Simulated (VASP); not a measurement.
# Ba2Nb2SiN2 (P-6m2) in VASP: single point with PBE

Aim: the single point of Ba2Nb2SiN2 with PBE.

Everything below comes from runs of VASP 6.6.1. Logs are shortened: lines on timing, memory, paths and dates and some standing lists are left out, and cuts for length are marked.

**1. The cell of the first run**

The structure is hexagonal, space group P-6m2 (No. 187). The conventional cell has a = 5.380 Å, b = 5.380 Å, c = 7.994 Å, α = 90.00°, β = 90.00°, γ = 120.00°. Within 4.1 Å of Ba (site symmetry -6m2) lie 3 Nb at 3.11 Å and 6 N at 3.69 Å and 2 Ba at 4.00 Å. Ba (site symmetry -6m2) has 3 Nb at 3.11 Å and 3 Si at 3.11 Å and 6 N at 3.70 Å and 2 Ba at 4.00 Å within 4.1 Å. Nb (site symmetry -6m2) has 2 N at 1.99 Å within 2.6 Å. Within 2.7 Å of Nb (site symmetry -6m2) lie 2 N at 2.01 Å. Within 4.1 Å of Si (site symmetry -6m2) lie 3 Nb at 3.11 Å and 3 Ba at 3.11 Å and 6 N at 3.70 Å. Within 2.6 Å of N (site symmetry 3m) lie 2 Nb at 1.99 to 2.01 Å.

The cell was generated, and may not be a known phase.

**2. Single point, PBE**

Input file INCAR:

```
  PREC = Accurate
  ENCUT = 600
  EDIFF = 1E-6
  ISMEAR = 0
  SIGMA = 0.15
  LREAL = F
  LASPH = T
  NELM = 120
  ALGO = Normal
  ISIF = 2
  LWAVE = F
  LCHARG = F
  GGA = PE
  NBANDS = 39
  GGA_COMPAT = F
```

Input file KPOINTS:

```
regular mesh
0
Gamma
  3 3 2
```

Input file POSCAR:

```
Ba2Nb2SiN2
1.0
    5.3804327818     -0.0000000030      0.0000000000
   -2.6902163883      4.6595914739      0.0000000000
    0.0000000000      0.0000000000      7.9944349401
Ba Nb Si N
2 2 1 2
Direct
    0.6666666667      0.3333333333      0.5000000000
    0.6666666667      0.3333333333      0.0000000000
    0.0000000000      0.0000000000      0.5000000000
    0.0000000000      0.0000000000      0.0000000000
    0.3333333333      0.6666666667      0.0000000000
    0.0000000000      0.0000000000      0.2508911016
    0.0000000000      0.0000000000      0.7491088984
```

Potentials or basis: VASP PAW PBE potentials, release 64 (Ba_sv, Nb_sv, Si, N).

On the command line:

```bash
cat potpaw_PBE.64/Ba_sv/POTCAR potpaw_PBE.64/Nb_sv/POTCAR potpaw_PBE.64/Si/POTCAR potpaw_PBE.64/N/POTCAR > POTCAR
mpirun -np 1 vasp_std > vasp.out
```

OUTCAR:

```text
PREC = Accurate
   ENCUT = 600
   EDIFF = 1E-6
   ISMEAR = 0
   LREAL = F
   LASPH = T
   NELM = 120
   ISIF = 2
   GGA = PE

 ion  position               nearest neighbor table
   1  0.667  0.333  0.500-   3 3.11   3 3.11   3 3.11   2 4.00   2 4.00
   2  0.667  0.333  0.000-   4 3.11   5 3.11   5 3.11   4 3.11   4 3.11   5 3.11   1 4.00   1 4.00

   3  0.000  0.000  0.500-   6 1.99   7 1.99   1 3.11   1 3.11   1 3.11
   4  0.000  0.000  0.000-   6 2.01   7 2.01   2 3.11   2 3.11   2 3.11
   5  0.333  0.667  0.000-   2 3.11   2 3.11   2 3.11
   6  0.000  0.000  0.251-   3 1.99   4 2.01
   7  0.000  0.000  0.749-   3 1.99   4 2.01

  LATTYP: Found a hexagonal cell.
 ALAT       =     5.3804327818
 C/A-ratio  =     1.4858349252

  Lattice vectors:

 A1 = (   5.3804327818,  -0.0000000030,   0.0000000000)
 A2 = (  -2.6902163883,   4.6595914739,   0.0000000000)
 A3 = (   0.0000000000,   0.0000000000,   7.9944349401)

Analysis of symmetry for initial positions (statically):
=====================================================================
 Subroutine PRICEL returns:
 Original cell was already a primitive cell.

 Routine SETGRP: Setting up the symmetry group for a
 hexagonal supercell.

 Subroutine GETGRP returns: Found 12 space group operations
 (whereof 12 operations were pure point group operations)
 out of a pool of 24 trial point group operations.

The static configuration has the point symmetry D_3h.

Analysis of symmetry for dynamics (positions and initial velocities):
=====================================================================
 Subroutine PRICEL returns:
 Original cell was already a primitive cell.

 Routine SETGRP: Setting up the symmetry group for a
 hexagonal supercell.

 Subroutine GETGRP returns: Found 12 space group operations
 (whereof 12 operations were pure point group operations)
 out of a pool of 24 trial point group operations.

The dynamic configuration has the point symmetry D_3h.

 Subroutine INISYM returns: Found 12 space group operations
 (whereof 12 operations are pure point group operations),
 and found     1 'primitive' translations

----------------------------------------------------------------------------------------

                                     Primitive cell

  volume of cell :     200.4254

  direct lattice vectors                    reciprocal lattice vectors
[... 80 lines left out ...]
   EDIFFG = 0.1E-04   stopping-criterion for IOM
   NSW    =      0    number of steps for IOM
   IBRION =     -1    ionic relax: 0-MD 1-quasi-New 2-CG
   NFREE  =      0    steps in history (QN), initial steepest desc. (CG)
   ISIF   =      2    stress and relaxation
   ISYM   =      2    0-nonsym 1-usesym 2-fastsym
   POTIM  = 0.5000    time-step for ionic-motion
   TEBEG  =    0.0;   TEEND  =   0.0 temperature during run
   PSTRESS=    0.0 pullay stress
   NELECT =      60.0000    total number of electrons
   NUPDOWN=      -1.0000    fix difference up-down
   EMIN   =  10.00;   EMAX   =-10.00  energy-range for DOS
   EFERMI =   0.00;   METHOD = LEGACY
   ISMEAR =     0;   SIGMA  =   0.15  broadening in eV -4-tet -1-fermi 0-gaus
   EFERMI_NEDOS =   21; number of points for ismear=-14 and -15
   IALGO  =     38    algorithm
   IMIX   =      4    mixing-type and parameters
     AMIX     =   0.40;   BMIX     =  1.00
     AMIX_MAG =   1.60;   BMIX_MAG =  1.00
  volume/ion in A,a.u.               =      28.63       193.22
  Fermi-wavevector in a.u.,A,eV,Ry     =   1.095152  2.069537 16.318248  1.199357
  Thomas-Fermi vector in A             =   2.231470
   LORBIT       =      0    0 simple, 1 ext, 2 COOP (PROOUT), +10 PAW based schemes
   GGA     = PE    functional components
   LHFCALC =     F    Hartree Fock is set to
   AEXX    =    0.0000 exact exchange contribution
   IVDW    =     0    specifies the selected vdW correction
   LEPSILON=     F    determine dielectric tensor
   LRPA    =     F    only Hartree local field effects (RPA)
 non-spin polarized calculation
 Gauss-broadening in eV      SIGMA  =   0.15
  energy-cutoff  :      600.00
  volume of cell :      200.43
 maximum number of plane-waves:      6728
 NGX is ok and might be reduce to    48

 number of electron      60.0000003 magnetization

 Free energy of the ion-electron system (eV)
  ---------------------------------------------------
  ext. energy  EPLUGINS =         0.00000000
  ---------------------------------------------------
  free energy    TOTEN  =       -41.49828020 eV

  energy without entropy =      -41.37535056  energy(sigma->0) =      -41.43681538

 E-fermi :   3.5725     XC(G=0):  -8.7326

 val. band max:        3.5625677976   @ k =   0.3333   0.0000   0.5000
 cond. band min:       3.5896094117   @ k =   0.3333   0.0000   0.0000
 fundamental gap:      0.0270416141
 Fermi energy:         3.5724760465

 k-point     1 :       0.0000    0.0000    0.0000
  band No.  band energies     occupation
      1     -51.9011      2.00000
      2     -51.2977      2.00000
      3     -28.0649      2.00000
      4     -28.0003      2.00000
      5     -28.0003      2.00000
      6     -27.5277      2.00000
[... 241 lines left out ...]
     38       5.7850      0.00000
     39       5.8238      0.00000

------------------------ aborting loop because EDIFF is reached ----------------------------------------

  FORCE on cell =-STRESS in cart. coord.  units (eV):
  Direction    XX          YY          ZZ          XY          YZ          ZX
  --------------------------------------------------------------------------------------
  -------------------------------------------------------------------------------------
  Total        0.9305501      0.9305501     -0.0270110      0.0000000      0.0000000     -0.0000000
  in kB        7.4387083      7.4387083     -0.2159226      0.0000000      0.0000000     -0.0000000
  external PRESSURE =       4.8871647 kB  Pullay stress =       0.0000000 kB

 VOLUME and BASIS-vectors are now :
 -----------------------------------------------------------------------------
  energy-cutoff  :      600.00
  volume of cell :      200.43
      direct lattice vectors                 reciprocal lattice vectors
     5.380432782 -0.000000003  0.000000000     0.185858655  0.107305544  0.000000000
    -2.690216388  4.659591474  0.000000000     0.000000000  0.214611089  0.000000000
     0.000000000  0.000000000  7.994434940     0.000000000  0.000000000  0.125087015

 POSITION                                       TOTAL-FORCE (eV/Angst)
 -----------------------------------------------------------------------------------
      2.69022      1.55320      3.99722         0.000000     -0.000000      0.000000
      2.69022      1.55320      0.00000        -0.000000     -0.000000      0.000000
      0.00000      0.00000      3.99722         0.000000      0.000000      0.000000
      0.00000      0.00000      0.00000         0.000000      0.000000      0.000000
      0.00000      3.10639      0.00000        -0.000000      0.000000      0.000000
      0.00000      0.00000      2.00573         0.000000     -0.000000      0.034136
      0.00000      0.00000      5.98870         0.000000     -0.000000     -0.034136
 -----------------------------------------------------------------------------------
    total drift:                               -0.000000      0.000000      0.000000

  FREE ENERGIE OF THE ION-ELECTRON SYSTEM (eV)
  ---------------------------------------------------
  free  energy   TOTEN  =       -41.4982801963 eV

  energy  without entropy=      -41.3753505644  energy(sigma->0) =      -41.43681538
```

OSZICAR:

```text
N       E                     dE             d eps       ncg     rms          rms(c)
DAV:   1     0.592101085158E+03    0.59210E+03   -0.30790E+04   468   0.155E+03
DAV:   2     0.137599656099E+02   -0.57834E+03   -0.56130E+03   651   0.461E+02
DAV:   3    -0.447987828157E+02   -0.58559E+02   -0.57197E+02   777   0.131E+02
DAV:   4    -0.492677639590E+02   -0.44690E+01   -0.42479E+01   736   0.301E+01
DAV:   5    -0.495197785719E+02   -0.25201E+00   -0.24565E+00   840   0.611E+00    0.190E+01
DAV:   6    -0.460741572941E+02    0.34456E+01   -0.96436E+01   696   0.333E+01    0.166E+01
DAV:   7    -0.427113587479E+02    0.33628E+01   -0.54423E+01   713   0.219E+01    0.843E+00
DAV:   8    -0.418138429352E+02    0.89752E+00   -0.87097E+00   696   0.755E+00    0.557E+00
DAV:   9    -0.415067937817E+02    0.30705E+00   -0.90021E-01   712   0.528E+00    0.209E+00
DAV:  10    -0.415107654192E+02   -0.39716E-02   -0.32902E-01   769   0.253E+00    0.118E+00
DAV:  11    -0.414956354153E+02    0.15130E-01   -0.80936E-02   648   0.119E+00    0.518E-01
DAV:  12    -0.414985817903E+02   -0.29464E-02   -0.25749E-02   729   0.734E-01    0.243E-01
DAV:  13    -0.414986151225E+02   -0.33332E-04   -0.60209E-03   744   0.340E-01    0.188E-01
DAV:  14    -0.414982312890E+02    0.38383E-03   -0.15199E-03   713   0.156E-01    0.564E-02
DAV:  15    -0.414982733221E+02   -0.42033E-04   -0.20032E-04   657   0.607E-02    0.266E-02
DAV:  16    -0.414982789036E+02   -0.55815E-05   -0.42176E-05   689   0.314E-02    0.843E-03
DAV:  17    -0.414982802022E+02   -0.12985E-05   -0.83534E-06   648   0.137E-02    0.278E-03
DAV:  18    -0.414982801963E+02    0.58499E-08   -0.43056E-07   360   0.462E-03
   1 F= -.41498280E+02 E0= -.41436815E+02  d E =-.122930E+00
```

It took 2.7 min on 1 thread of Intel Xeon 8481C, shared host; peak memory 0.41 GiB.

What came out:

```
Free energy            : -41.4983 eV
Pressure               : 0.5 GPa
Largest force          : 0.034 eV/Å
Band gap on the k mesh : zero (bands 30 and 31 overlap by 0.62 eV)
```

Forces on the atoms (eV/Å):
```
Ba   0.000  0.000  0.000
Ba   0.000  0.000  0.000
Nb   0.000  0.000  0.000
Nb   0.000  0.000  0.000
Si   0.000  0.000  0.000
N    0.000  0.000  0.034
N    0.000  0.000 -0.034
```

Caveat: the k points lie up to 0.45 Å⁻¹ apart, too coarse for converged energies and pressures of a metal; spin-orbit coupling is left out, which moves the levels of the heavy elements.

The gap in the log of VASP goes by the Fermi energy; the results here count the filled bands.